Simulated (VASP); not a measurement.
# CdTe (Imm2) in VASP: single point with HSE06

Aim: the single point of CdTe with HSE06.

Everything below comes from runs of VASP 6.6.1. Logs are shortened: lines on timing, memory, paths and dates and some standing lists are left out, and cuts for length are marked.

**1. The cell of the first run**

It takes space group Imm2 (No. 44, orthorhombic). The conventional cell has a = 4.569 Å, b = 4.708 Å, c = 6.560 Å, α = 90.00°, β = 90.00°, γ = 90.00°. Cd (site symmetry mm2) has 4 Te at 2.84 to 2.85 Å within 3.7 Å. Within 3.7 Å of Te (site symmetry mm2) lie 4 Cd at 2.84 to 2.85 Å.

**2. Single point, HSE06 (shear xy strain +3.0%)**

POSCAR reads:

```
CdTe
1.0
    0.0491993267      3.2799551146      3.2799551146
    3.2799551146      0.0491993267      3.2799551146
    3.3291544413      3.3291544413      0.0000000000
Cd Te
1 1
Direct
    0.0029584760      0.0029584760     -0.0029584760
    0.2470415240      0.2470415240      0.2529584760
```

INCAR.step1 reads:

```
SYSTEM = CdTe
ALGO = Normal
EDIFF = 1E-5
ENCUT = 520
GGA = PE
ISIF = 2
ISMEAR = 0
LASPH = .True.
LCHARG = .False.
LREAL = .False.
LWAVE = .True.
NBANDS = 16
NELM = 60
PREC = Accurate
SIGMA = 0.01
```

INCAR.step2 reads:

```
SYSTEM = CdTe
ALGO = Normal
EDIFF = 1E-6
ENCUT = 520
GGA = PE
HFSCREEN = 0.2079
ISIF = 2
ISMEAR = 0
ISTART = 1
LASPH = .True.
LCHARG = .False.
LHFCALC = .True.
LREAL = .False.
LWAVE = .False.
NBANDS = 16
NELM = 60
PREC = Accurate
PRECFOCK = Normal
SIGMA = 0.01
```

KPOINTS reads:

```
k-points
0
Gamma
  4 4 4
  0 0 0
```

Potentials or basis: VASP PAW PBE potentials, release 64 (Cd, Te).

On the command line:

```bash
$ cat potpaw_PBE.64/Cd/POTCAR potpaw_PBE.64/Te/POTCAR > POTCAR
$ cp INCAR.step1 INCAR
$ mpirun -np 1 vasp_std > vasp.out
$ cp INCAR.step2 INCAR
$ mpirun -np 1 vasp_std > vasp.out
```

OUTCAR:

```text
SYSTEM = CdTe
   EDIFF = 1E-6
   ENCUT = 520
   GGA = PE
   HFSCREEN = 0.2079
   ISIF = 2
   ISMEAR = 0
   ISTART = 1
   LASPH = .True.
   LHFCALC = .True.
   LREAL = .False.
   NELM = 60
   PREC = Accurate
   PRECFOCK = Normal

 ion  position               nearest neighbor table
   1  0.003  0.003  0.997-   2 2.84   2 2.84   2 2.85   2 2.85
   2  0.247  0.247  0.253-   1 2.84   1 2.84   1 2.85   1 2.85

  LATTYP: Found a body centered orthorhombic cell.
 ALAT       =     4.5689786520
 B/A-ratio  =     1.0304568528
 C/A-ratio  =     1.4357498095

  Lattice vectors:

 A1 = (   3.2799551146,   0.0491993267,  -3.2799551146)
 A2 = (  -3.2799551146,  -0.0491993267,  -3.2799551146)
 A3 = (   0.0491993267,   3.2799551146,   3.2799551146)

Analysis of symmetry for initial positions (statically):
=====================================================================
 Subroutine PRICEL returns:
 Original cell was already a primitive cell.

 Routine SETGRP: Setting up the symmetry group for a
 body centered orthorhombic supercell.

 Subroutine GETGRP returns: Found  4 space group operations
 (whereof  4 operations were pure point group operations)
 out of a pool of  8 trial point group operations.

The static configuration has the point symmetry C_2v.

Analysis of symmetry for dynamics (positions and initial velocities):
=====================================================================
 Subroutine PRICEL returns:
 Original cell was already a primitive cell.

 Routine SETGRP: Setting up the symmetry group for a
 body centered orthorhombic supercell.

 Subroutine GETGRP returns: Found  4 space group operations
 (whereof  4 operations were pure point group operations)
 out of a pool of  8 trial point group operations.

The dynamic configuration has the point symmetry C_2v.

 Subroutine INISYM returns: Found  4 space group operations
 (whereof  4 operations are pure point group operations),
 and found     1 'primitive' translations

----------------------------------------------------------------------------------------

                                     Primitive cell

  volume of cell :      70.5563

  direct lattice vectors                    reciprocal lattice vectors
     0.049199327  3.279955115  3.279955115    -0.154762549  0.154762549  0.152441110
     3.279955115  0.049199327  3.279955115     0.154762549 -0.154762549  0.152441110
     3.329154441  3.329154441  0.000000000     0.150188286  0.150188286 -0.152441110

  length of vectors
     4.638817919  4.638817919  4.708135362     0.266723049  0.266723049  0.261440882

  position of ions in fractional coordinates (direct lattice)
     0.002958476  0.002958476  0.997041524
     0.247041524  0.247041524  0.252958476

  ion indices of the primitive-cell ions
   primitive index   ion index
                 1           1
                 2           2

----------------------------------------------------------------------------------------

 KPOINTS: k-points

Automatic generation of k-mesh.
 Grid dimensions read from file:
 generate k-points for:    4    4    4

 Generating k-lattice:

  Cartesian coordinates                     Fractional coordinates (reciprocal lattice)
    -0.038690637  0.038690637  0.038110278     0.250000000  0.000000000  0.000000000
     0.038690637 -0.038690637  0.038110278     0.000000000  0.250000000  0.000000000
     0.037547072  0.037547072 -0.038110278    -0.000000000 -0.000000000  0.250000000

  Length of vectors
     0.066680762  0.066680762  0.065360221

  Shift w.r.t. Gamma in fractional coordinates (k-lattice)
     0.000000000  0.000000000  0.000000000

 Subroutine IBZKPT returns following result:
 ===========================================

 Found     18 irreducible k-points:

 Following reciprocal coordinates:
            Coordinates               Weight
  0.000000  0.000000  0.000000      1.000000
  0.250000  0.000000  0.000000      4.000000
  0.500000  0.000000  0.000000      2.000000
  0.250000  0.250000  0.000000      2.000000
  0.500000  0.250000  0.000000      4.000000
 -0.250000  0.250000  0.000000      2.000000
[... 10 lines left out ...]
  0.250000  0.250000  0.500000      2.000000
 -0.250000  0.250000  0.500000      2.000000
   k-points           NKPTS =     18   k-points in BZ     NKDIM =     64   number of bands    NBANDS=     16
   number of dos      NEDOS =    301   number of ions     NIONS =      2
   total plane-waves  NPLWV =  46656
   dimension x,y,z NGX =    36 NGY =   36 NGZ =   36
   dimension x,y,z NGXF=    72 NGYF=   72 NGZF=   72
   ions per type =               1   1
   NGX,Y,Z   is equivalent  to a cutoff of  12.90, 12.90, 12.71 a.u.
   NGXF,Y,Z  is equivalent  to a cutoff of  25.80, 25.80, 25.42 a.u.
 SYSTEM =  CdTe
   PREC   = accura    normal or accurate (medium, high low for compatibility)
   ISTART =      1    job   : 0-new  1-cont  2-samecut
   ICHARG =      0    charge: 1-file 2-atom 10-const
   ISPIN  =      1    spin polarized calculation?
   LNONCOLLINEAR =      F non collinear calculations
   LSORBIT =      F    spin-orbit coupling
   LASPH  =      T    aspherical Exc in radial PAW
   ENCUT  =  520.0 eV  38.22 Ry    6.18 a.u.   8.63  8.63  8.75*2*pi/ulx,y,z
   NELM   =     60;   NELMIN=  2; NELMDL=  0     # of ELM steps
   EDIFF  = 0.1E-05   stopping-criterion for ELM
   LREAL  =      F    real-space projection
   EDIFFG = 0.1E-04   stopping-criterion for IOM
   NSW    =      0    number of steps for IOM
   IBRION =     -1    ionic relax: 0-MD 1-quasi-New 2-CG
   NFREE  =      0    steps in history (QN), initial steepest desc. (CG)
   ISIF   =      2    stress and relaxation
   ISYM   =      3    0-nonsym 1-usesym 2-fastsym
   POTIM  = 0.5000    time-step for ionic-motion
   TEBEG  =    0.0;   TEEND  =   0.0 temperature during run
   PSTRESS=    0.0 pullay stress
   NELECT =      18.0000    total number of electrons
   NUPDOWN=      -1.0000    fix difference up-down
   EMIN   =  10.00;   EMAX   =-10.00  energy-range for DOS
   EFERMI =   0.00;   METHOD = LEGACY
   ISMEAR =     0;   SIGMA  =   0.01  broadening in eV -4-tet -1-fermi 0-gaus
   EFERMI_NEDOS =   21; number of points for ismear=-14 and -15
   IALGO  =     38    algorithm
   IMIX   =      1    mixing-type and parameters
     AMIX     =   0.40;   BMIX     =  1.00
     AMIX_MAG =   1.60;   BMIX_MAG =  1.00
  volume/ion in A,a.u.               =      35.28       238.07
  Fermi-wavevector in a.u.,A,eV,Ry     =   1.038294  1.962091 14.667821  1.078054
  Thomas-Fermi vector in A             =   2.172772
   LORBIT       =      0    0 simple, 1 ext, 2 COOP (PROOUT), +10 PAW based schemes
   GGA     = PE    functional components
   LHFCALC =     T    Hartree Fock is set to
   PRECFOCK=normal    Normal, Fast or Accurate (Low or Medium for compatibility)
   ENCUT4O =  -1.0   cutoff for four orbital integrals eV
   NKREDX  =     1    reduce k-point grid by
   NKREDY  =     1    reduce k-point grid by
   NKREDZ  =     1    reduce k-point grid by
   AEXX    =    0.2500 exact exchange contribution
   HFSCREEN=    0.2079 screening length (either q_TF or 0.3 A-1)
   HFSCREENC=   0.2079 screening length for correlation (either q_TF or 0.3 A-1)
   ENCUTFOCK=  -1.0 apply spherical cutoff to Coloumb kernel
   IVDW    =     0    specifies the selected vdW correction
   LEPSILON=     F    determine dielectric tensor
   LRPA    =     F    only Hartree local field effects (RPA)
 non-spin polarized calculation
 Gauss-broadening in eV      SIGMA  =   0.01
  energy-cutoff  :      520.00
  volume of cell :       70.56
 maximum number of plane-waves:      1926
 NGX is ok and might be reduce to    36
  NGX = 28; NGY = 28; NGZ = 28

 number of electron      18.0000000 magnetization

 Free energy of the ion-electron system (eV)
  ---------------------------------------------------
  ext. energy  EPLUGINS =         0.00000000
  ---------------------------------------------------
  free energy    TOTEN  =        -5.99007789 eV

  energy without entropy =       -5.99007789  energy(sigma->0) =       -5.99007789

 E-fermi :   1.7267     XC(G=0):  -7.0346

 val. band max:        1.6111261088   @ k =   0.0000   0.0000   0.0000
 cond. band min:       2.9685853080   @ k =   0.0000   0.0000   0.0000
 fundamental gap:      1.3574591992
 Fermi energy:         1.7266725906

 k-point     1 :       0.0000    0.0000    0.0000
  band No.  band energies     occupation
      1     -10.3831      2.00000
      2      -7.9641      2.00000
      3      -7.9634      2.00000
      4      -7.9617      2.00000
      5      -7.7269      2.00000
      6      -7.7262      2.00000
[... 8 lines left out ...]
     15      11.7910      0.00000
     16      11.8047      0.00000

 k-point     2 :       0.2500    0.0000    0.0000
  band No.  band energies     occupation
      1     -10.1956      2.00000
      2      -7.9318      2.00000
      3      -7.9310      2.00000
      4      -7.7302      2.00000
      5      -7.7278      2.00000
      6      -7.7233      2.00000
[... 8 lines left out ...]
     15      10.7424      0.00000
     16      10.9449      0.00000

 k-point     3 :       0.5000    0.0000    0.0000
  band No.  band energies     occupation
      1     -10.0266      2.00000
      2      -7.9079      2.00000
      3      -7.9048      2.00000
      4      -7.7212      2.00000
      5      -7.7167      2.00000
      6      -7.2856      2.00000
[... 8 lines left out ...]
     15      12.7059      0.00000
     16      13.0015      0.00000

 k-point     4 :       0.2500    0.2500    0.0000
  band No.  band energies     occupation
      1     -10.1422      2.00000
      2      -7.8973      2.00000
      3      -7.8939      2.00000
      4      -7.7896      2.00000
      5      -7.7134      2.00000
      6      -7.6576      2.00000
[... 8 lines left out ...]
     15      12.3706      0.00000
     16      13.1904      0.00000

 k-point     5 :       0.5000    0.2500    0.0000
  band No.  band energies     occupation
      1      -9.9805      2.00000
      2      -7.8797      2.00000
      3      -7.8590      2.00000
      4      -7.7576      2.00000
      5      -7.7141      2.00000
      6      -7.2230      2.00000
[... 8 lines left out ...]
     15      12.9650      0.00000
     16      13.5666      0.00000

 k-point     6 :      -0.2500    0.2500    0.0000
  band No.  band energies     occupation
      1     -10.0265      2.00000
      2      -7.8924      2.00000
      3      -7.8910      2.00000
      4      -7.7353      2.00000
      5      -7.7290      2.00000
      6      -7.3509      2.00000
[... 8 lines left out ...]
     15      12.3478      0.00000
     16      13.6774      0.00000
[... 153 lines left out ...]
 k-point    15 :       0.2500    0.0000    0.5000
  band No.  band energies     occupation
      1      -9.9845      2.00000
      2      -7.8760      2.00000
      3      -7.8619      2.00000
      4      -7.7591      2.00000
      5      -7.7148      2.00000
      6      -7.2481      2.00000
[... 8 lines left out ...]
     15      12.8697      0.00000
     16      13.6592      0.00000

 k-point    16 :       0.5000   -0.0000    0.5000
  band No.  band energies     occupation
      1      -9.9323      2.00000
      2      -7.8225      2.00000
      3      -7.8218      2.00000
      4      -7.8073      2.00000
      5      -7.7004      2.00000
      6      -7.1346      2.00000
[... 8 lines left out ...]
     15      13.3352      0.00000
     16      13.9375      0.00000

 k-point    17 :       0.2500    0.2500    0.5000
  band No.  band energies     occupation
      1     -10.0392      2.00000
      2      -7.8956      2.00000
      3      -7.8874      2.00000
      4      -7.7339      2.00000
      5      -7.7308      2.00000
      6      -7.3953      2.00000
[... 8 lines left out ...]
     15      11.7719      0.00000
     16      13.5270      0.00000

 k-point    18 :      -0.2500    0.2500    0.5000
  band No.  band energies     occupation
      1      -9.9344      2.00000
      2      -7.8572      2.00000
      3      -7.8462      2.00000
      4      -7.7534      2.00000
      5      -7.7246      2.00000
      6      -7.0654      2.00000
[... 8 lines left out ...]
     15      13.4178      0.00000
     16      13.8401      0.00000

------------------------ aborting loop because EDIFF is reached ----------------------------------------

  FORCE on cell =-STRESS in cart. coord.  units (eV):
  Direction    XX          YY          ZZ          XY          YZ          ZX
  --------------------------------------------------------------------------------------
  -------------------------------------------------------------------------------------
  Total        0.0929811      0.0929811      0.0878634     -0.2642799      0.0000000      0.0000000
  in kB        2.1113938      2.1113938      1.9951814     -6.0012090      0.0000000      0.0000000
  external PRESSURE =       2.0726563 kB  Pullay stress =       0.0000000 kB

 VOLUME and BASIS-vectors are now :
 -----------------------------------------------------------------------------
  energy-cutoff  :      520.00
  volume of cell :       70.56
      direct lattice vectors                 reciprocal lattice vectors
     0.049199327  3.279955115  3.279955115    -0.154762549  0.154762549  0.152441110
     3.279955115  0.049199327  3.279955115     0.154762549 -0.154762549  0.152441110
     3.329154441  3.329154441  0.000000000     0.150188286  0.150188286 -0.152441110

 POSITION                                       TOTAL-FORCE (eV/Angst)
 -----------------------------------------------------------------------------------
      3.32915      3.32915      0.01941         0.000000      0.000000     -0.006194
      1.66458      1.66458      1.62057        -0.000000     -0.000000      0.006194
 -----------------------------------------------------------------------------------
    total drift:                               -0.000001     -0.000000     -0.000800

  FREE ENERGIE OF THE ION-ELECTRON SYSTEM (eV)
  ---------------------------------------------------
  free  energy   TOTEN  =        -5.9900778923 eV

  energy  without entropy=       -5.9900778923  energy(sigma->0) =       -5.99007789
```

Wall time 22 min (1 thread of Intel Xeon Platinum 8259CL at 2.50GHz (Skylake/Cascade Lake), shared host); peak memory 0.33 GiB.

Results:

| Item | Value |
| --- | --- |
| Free energy | -5.9901 eV |
| Pressure | 0.2 GPa |
| Largest force | 0.006 eV/Å |
| Band gap on the k mesh | 1.36 eV |

Forces in eV/Å, atoms in the order of the input:
```
Cd   0.000  0.000 -0.006
Te   0.000  0.000  0.006
```

Stress tensor (GPa, compression positive):
```
 0.21 -0.60  0.00
-0.60  0.21  0.00
 0.00  0.00  0.20
```

Caveat: the cell differs from its parent crystal (shear xy strain +3.0%); the PAW data sets were made with another functional, which shifts forces and pressure a little; spin-orbit coupling is left out, which moves the levels of the heavy elements.
